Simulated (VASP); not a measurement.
# Ru (P6_3/mmc) in VASP: a series of runs

Runs on Ru. Level: PBEsol. Tasks: electric field gradients.

Everything below comes from runs of VASP 6.6.1. Logs are shortened: lines on timing, memory, paths and dates and some standing lists are left out, and cuts for length are marked.

## Step 1: The cell of the first run

Symmetry: P6_3/mmc, No. 194, hexagonal system. Conventional cell: a = 2.706 Å, b = 2.706 Å, c = 4.282 Å, α = 90.00°, β = 90.00°, γ = 120.00°. Ru (site symmetry -6m2) has 12 Ru at 2.65 to 2.71 Å within 3.5 Å.

## Step 2: Electric field gradients, PBEsol

Contents of INCAR:

```
ALGO = Normal ; EDIFF = 1E-8
ENCUT = 400 ; GGA = PS
GGA_COMPAT = F ; ISIF = 2
ISMEAR = -1 ; LASPH = T
LCHARG = F ; LEFG = T
LREAL = F ; LWAVE = F
NBANDS = 21 ; NELM = 120
PREC = Accurate ; SIGMA = 0.05
```

Contents of KPOINTS:

```
k-points
0
Gamma
  12 12 7
```

Contents of POSCAR:

```
Ru
1.0
    2.7058000000      0.0000000000      0.0000000000
   -1.3529000000      2.3432915376      0.0000000000
    0.0000000000      0.0000000000      4.2819000000
Ru
2
Direct
    0.3333333333      0.6666666667      0.2500000000
    0.6666666667      0.3333333333      0.7500000000
```

Potentials or basis: VASP PAW PBE potentials, release 64 (Ru_pv).

Launch:

```bash
cat potpaw_PBE.64/Ru_pv/POTCAR > POTCAR
mpirun -np 1 vasp_std > vasp.out
```

OUTCAR:

```text
EDIFF = 1E-8
   ENCUT = 400
   GGA = PS
   ISIF = 2
   ISMEAR = -1
   LASPH = T
   LREAL = F
   NELM = 120
   PREC = Accurate

 ion  position               nearest neighbor table
   1  0.333  0.667  0.250-   2 2.65   2 2.65   2 2.65   2 2.65   2 2.65   2 2.65
   2  0.667  0.333  0.750-   1 2.65   1 2.65   1 2.65   1 2.65   1 2.65   1 2.65

  LATTYP: Found a hexagonal cell.
 ALAT       =     2.7058000000
 C/A-ratio  =     1.5824894671

  Lattice vectors:

 A1 = (   2.7058000000,   0.0000000000,   0.0000000000)
 A2 = (  -1.3529000000,   2.3432915376,   0.0000000000)
 A3 = (   0.0000000000,   0.0000000000,   4.2819000000)

Analysis of symmetry for initial positions (statically):
=====================================================================
 Subroutine PRICEL returns:
 Original cell was already a primitive cell.

 Routine SETGRP: Setting up the symmetry group for a
 hexagonal supercell.

 Subroutine GETGRP returns: Found 24 space group operations
 (whereof 12 operations were pure point group operations)
 out of a pool of 24 trial point group operations.

The static configuration has the point symmetry D_3d.
 The point group associated with its full space group is D_6h.

Analysis of symmetry for dynamics (positions and initial velocities):
=====================================================================
 Subroutine PRICEL returns:
 Original cell was already a primitive cell.

 Routine SETGRP: Setting up the symmetry group for a
 hexagonal supercell.

 Subroutine GETGRP returns: Found 24 space group operations
 (whereof 12 operations were pure point group operations)
 out of a pool of 24 trial point group operations.

The dynamic configuration has the point symmetry D_3d.
 The point group associated with its full space group is D_6h.

 Subroutine INISYM returns: Found 24 space group operations
 (whereof 12 operations are pure point group operations),
 and found     1 'primitive' translations

----------------------------------------------------------------------------------------

                                     Primitive cell

  volume of cell :      27.1493

  direct lattice vectors                    reciprocal lattice vectors
     2.705800000  0.000000000  0.000000000     0.369576465  0.213375072  0.000000000
    -1.352900000  2.343291538  0.000000000     0.000000000  0.426750144  0.000000000
     0.000000000  0.000000000  4.281900000     0.000000000  0.000000000  0.233541185

  length of vectors
     2.705800000  2.705800000  4.281900000     0.426750144  0.426750144  0.233541185

  position of ions in fractional coordinates (direct lattice)
     0.333333333  0.666666667  0.250000000
     0.666666667  0.333333333  0.750000000

  ion indices of the primitive-cell ions
   primitive index   ion index
                 1           1
                 2           2

----------------------------------------------------------------------------------------

 KPOINTS: k-points

Automatic generation of k-mesh.
 Grid dimensions read from file:
 generate k-points for:   12   12    7

 Generating k-lattice:

  Cartesian coordinates                     Fractional coordinates (reciprocal lattice)
     0.030798039  0.017781256  0.000000000     0.083333333  0.000000000  0.000000000
     0.000000000  0.035562512  0.000000000     0.000000000  0.083333333  0.000000000
     0.000000000  0.000000000  0.033363026     0.000000000  0.000000000  0.142857143

  Length of vectors
     0.035562512  0.035562512  0.033363026

  Shift w.r.t. Gamma in fractional coordinates (k-lattice)
     0.000000000  0.000000000  0.000000000

 Subroutine IBZKPT returns following result:
 ===========================================

 Found     76 irreducible k-points:

 Following reciprocal coordinates:
            Coordinates               Weight
  0.000000  0.000000  0.000000      1.000000
  0.083333  0.000000  0.000000      6.000000
  0.166667  0.000000  0.000000      6.000000
  0.250000  0.000000  0.000000      6.000000
  0.333333  0.000000  0.000000      6.000000
  0.416667  0.000000  0.000000      6.000000
[... 16 lines left out ...]
  0.250000  0.000000  0.142857     12.000000
  0.333333  0.000000  0.142857     12.000000
 [... further k-points ...]
   k-points           NKPTS =     76   k-points in BZ     NKDIM =     76   number of bands    NBANDS=     21
   number of dos      NEDOS =    301   number of ions     NIONS =      2
   total plane-waves  NPLWV =   9072
   dimension x,y,z NGX =    18 NGY =   18 NGZ =   28
   dimension x,y,z NGXF=    36 NGYF=   36 NGZF=   56
   ions per type =               2
   NGX,Y,Z   is equivalent  to a cutoff of  11.06, 11.06, 10.87 a.u.
   NGXF,Y,Z  is equivalent  to a cutoff of  22.12, 22.12, 21.74 a.u.
 SYSTEM =  unknown system
   PREC   = accura    normal or accurate (medium, high low for compatibility)
   ISTART =      0    job   : 0-new  1-cont  2-samecut
   ICHARG =      2    charge: 1-file 2-atom 10-const
   ISPIN  =      1    spin polarized calculation?
   LNONCOLLINEAR =      F non collinear calculations
   LSORBIT =      F    spin-orbit coupling
   LASPH  =      T    aspherical Exc in radial PAW
   ENCUT  =  400.0 eV  29.40 Ry    5.42 a.u.   4.41  4.41  6.98*2*pi/ulx,y,z
   NELM   =    120;   NELMIN=  2; NELMDL= -5     # of ELM steps
   EDIFF  = 0.1E-07   stopping-criterion for ELM
   LREAL  =      F    real-space projection
   EDIFFG = 0.1E-06   stopping-criterion for IOM
   NSW    =      0    number of steps for IOM
   IBRION =     -1    ionic relax: 0-MD 1-quasi-New 2-CG
   NFREE  =      0    steps in history (QN), initial steepest desc. (CG)
   ISIF   =      2    stress and relaxation
   ISYM   =      2    0-nonsym 1-usesym 2-fastsym
   POTIM  = 0.5000    time-step for ionic-motion
   TEBEG  =    0.0;   TEEND  =   0.0 temperature during run
   PSTRESS=    0.0 pullay stress
   NELECT =      28.0000    total number of electrons
   NUPDOWN=      -1.0000    fix difference up-down
   EMIN   =  10.00;   EMAX   =-10.00  energy-range for DOS
   EFERMI =   0.00;   METHOD = LEGACY
   ISMEAR =    -1;   SIGMA  =   0.05  broadening in eV -4-tet -1-fermi 0-gaus
   EFERMI_NEDOS =   21; number of points for ismear=-14 and -15
   IALGO  =     38    algorithm
   IMIX   =      4    mixing-type and parameters
     AMIX     =   0.40;   BMIX     =  1.00
     AMIX_MAG =   1.60;   BMIX_MAG =  1.00
  volume/ion in A,a.u.               =      13.57        91.61
  Fermi-wavevector in a.u.,A,eV,Ry     =   1.654022  3.125649 37.222674  2.735789
  Thomas-Fermi vector in A             =   2.742361
   LORBIT       =      0    0 simple, 1 ext, 2 COOP (PROOUT), +10 PAW based schemes
   GGA     = PS    functional components
   LHFCALC =     F    Hartree Fock is set to
   AEXX    =    0.0000 exact exchange contribution
   IVDW    =     0    specifies the selected vdW correction
   LEPSILON=     F    determine dielectric tensor
   LRPA    =     F    only Hartree local field effects (RPA)
 non-spin polarized calculation
  energy-cutoff  :      400.00
  volume of cell :       27.15
 maximum number of plane-waves:       512
 NGX is ok and might be reduce to    18

 number of electron      28.0000007 magnetization

 Free energy of the ion-electron system (eV)
  ---------------------------------------------------
  ext. energy  EPLUGINS =         0.00000000
  ---------------------------------------------------
  free energy    TOTEN  =       -20.34639362 eV

  energy without entropy =      -20.33390188  energy(sigma->0) =      -20.34014775

 E-fermi :  12.7308     XC(G=0): -14.2826

 val. band max:       12.6614840479   @ k =   0.3333   0.2500   0.2857
 cond. band min:      12.7357578789   @ k =   0.3333   0.1667   0.2857
 fundamental gap:      0.0742738309
 Fermi energy:        12.7308227066

 k-point     1 :       0.0000    0.0000    0.0000
  band No.  band energies     occupation
      1     -30.8966      2.00000
      2     -29.9667      2.00000
      3     -29.9667      2.00000
      4     -29.7961      2.00000
      5     -29.7961      2.00000
      6     -29.7466      2.00000
[... 13 lines left out ...]
     20      22.9840      0.00000
     21      23.0899      0.00000

 k-point     2 :       0.0833    0.0000    0.0000
  band No.  band energies     occupation
      1     -30.8730      2.00000
      2     -30.0168      2.00000
      3     -29.9835      2.00000
      4     -29.8483      2.00000
      5     -29.8029      2.00000
      6     -29.7573      2.00000
[... 13 lines left out ...]
     20      22.9843      0.00000
     21      23.0720      0.00000

 k-point     3 :       0.1667    0.0000    0.0000
  band No.  band energies     occupation
      1     -30.8052      2.00000
      2     -30.1549      2.00000
      3     -30.0284      2.00000
      4     -29.9890      2.00000
      5     -29.8230      2.00000
      6     -29.7905      2.00000
[... 13 lines left out ...]
     20      22.9843      0.00000
     21      23.0343      0.00000

 k-point     4 :       0.2500    0.0000    0.0000
  band No.  band energies     occupation
      1     -30.7023      2.00000
      2     -30.3429      2.00000
      3     -30.1743      2.00000
      4     -30.0869      2.00000
      5     -29.8521      2.00000
      6     -29.8456      2.00000
[... 13 lines left out ...]
     20      22.9845      0.00000
     21      23.0101      0.00000

 k-point     5 :       0.3333    0.0000    0.0000
  band No.  band energies     occupation
      1     -30.5806      2.00000
      2     -30.5310      2.00000
      3     -30.3532      2.00000
      4     -30.1435      2.00000
      5     -29.9192      2.00000
      6     -29.8833      2.00000
[... 13 lines left out ...]
     20      22.9825      0.00000
     21      22.9892      0.00000
[... 382 lines left out ...]
     20      22.9843      0.00000
     21      23.9475      0.00000

 k-point    22 :       0.1667    0.0000    0.1429
  band No.  band energies     occupation
      1     -30.7652      2.00000
      2     -30.1394      2.00000
      3     -30.0260      2.00000
      4     -30.0184      2.00000
      5     -29.8331      2.00000
      6     -29.8122      2.00000
[... 13 lines left out ...]
     20      22.9845      0.00000
     21      23.9378      0.00000

 k-point    23 :       0.2500    0.0000    0.1429
  band No.  band energies     occupation
      1     -30.6887      2.00000
      2     -30.3121      2.00000
      3     -30.2095      2.00000
      4     -30.0759      2.00000
      5     -29.8641      2.00000
      6     -29.8562      2.00000
[... 13 lines left out ...]
     20      22.9844      0.00000
     21      24.0237      0.00000

 k-point    24 :       0.3333    0.0000    0.1429
  band No.  band energies     occupation
      1     -30.6539      2.00000
      2     -30.4428      2.00000
      3     -30.3694      2.00000
      4     -30.1311      2.00000
      5     -29.9175      2.00000
      6     -29.8965      2.00000
[... 13 lines left out ...]
     20      22.9842      0.00000
     21      24.1976      0.00000

 [... further k-points ...]

------------------------ aborting loop because EDIFF is reached ----------------------------------------

  FORCE on cell =-STRESS in cart. coord.  units (eV):
  Direction    XX          YY          ZZ          XY          YZ          ZX
  --------------------------------------------------------------------------------------
  -------------------------------------------------------------------------------------
  Total       -1.2233630     -1.2233630     -1.2562295     -0.0000000      0.0000000      0.0000000
  in kB      -72.1950435    -72.1950435    -74.1346168     -0.0000000      0.0000000      0.0000000
  external PRESSURE =     -72.8415679 kB  Pullay stress =       0.0000000 kB

 VOLUME and BASIS-vectors are now :
 -----------------------------------------------------------------------------
  energy-cutoff  :      400.00
  volume of cell :       27.15
      direct lattice vectors                 reciprocal lattice vectors
     2.705800000  0.000000000  0.000000000     0.369576465  0.213375072  0.000000000
    -1.352900000  2.343291538  0.000000000     0.000000000  0.426750144  0.000000000
     0.000000000  0.000000000  4.281900000     0.000000000  0.000000000  0.233541185

 POSITION                                       TOTAL-FORCE (eV/Angst)
 -----------------------------------------------------------------------------------
     -0.00000      1.56219      1.07048        -0.000000      0.000000      0.000000
      1.35290      0.78110      3.21143         0.000000     -0.000000      0.000000
 -----------------------------------------------------------------------------------
    total drift:                               -0.000000      0.000000     -0.000000

  FREE ENERGIE OF THE ION-ELECTRON SYSTEM (eV)
  ---------------------------------------------------
  free  energy   TOTEN  =       -20.3463936206 eV

  energy  without entropy=      -20.3339018771  energy(sigma->0) =      -20.34014775

 Electric field gradients (V/A^2)
---------------------------------------------------------------------
 ion       V_xx      V_yy      V_zz      V_xy      V_xz      V_yz
---------------------------------------------------------------------
   1       8.833     8.832   -17.665    -0.001     0.000    -0.000
   2       8.833     8.832   -17.665    -0.001    -0.000     0.000
---------------------------------------------------------------------

 Electric field gradients after diagonalization (V/A^2)
 (convention: |V_zz| > |V_xx| > |V_yy|)
----------------------------------------------------------------------
 ion       V_xx      V_yy      V_zz     asymmetry (V_yy - V_xx)/ V_zz
----------------------------------------------------------------------
   1       8.834     8.831   -17.665       0.000
   2       8.834     8.831   -17.665       0.000
----------------------------------------------------------------------

           NMR quadrupolar parameters

 Cq : quadrupolar parameter    Cq=e*Q*V_zz/h
 eta: asymmetry parameters     (V_yy - V_xx)/ V_zz
 Q  : nuclear electric quadrupole moment in mb (millibarn)
----------------------------------------------------------------------
 ion       Cq(MHz)       eta       Q (mb)
----------------------------------------------------------------------
   1      -0.043       0.000       1.000
   2      -0.043       0.000       1.000
----------------------------------------------------------------------
```

Run time: 20 s. Hardware: 1 thread of Intel Xeon 8481C, shared host; peak memory 0.14 GiB.

What came out:

```yaml
Free_energy: -20.3464 eV
Pressure: -7.3 GPa
Band_gap_on_the_k_mesh: zero (bands 14 and 15 overlap by 2.98 eV)
Largest_electric_field_gradient_by_atom: Ru -17.7 V/Å²
```

Electric field gradients, principal values (V/Å²):
| atom | least | middle | greatest (by size) |
| --- | --- | --- | --- |
| 1 Ru | 8.831 | 8.834 | -17.665 |
| 2 Ru | 8.831 | 8.834 | -17.665 |

Caveat: the cell stands under tension; without QUAD_EFG the Cq values of the log hold for a quadrupole moment of 1 mb, not for the nuclei; the PAW data sets were made with another functional, which shifts forces and pressure a little.

(Continued in part 2 of 2.)

The gap in the log of VASP goes by the Fermi energy; the results here count the filled bands.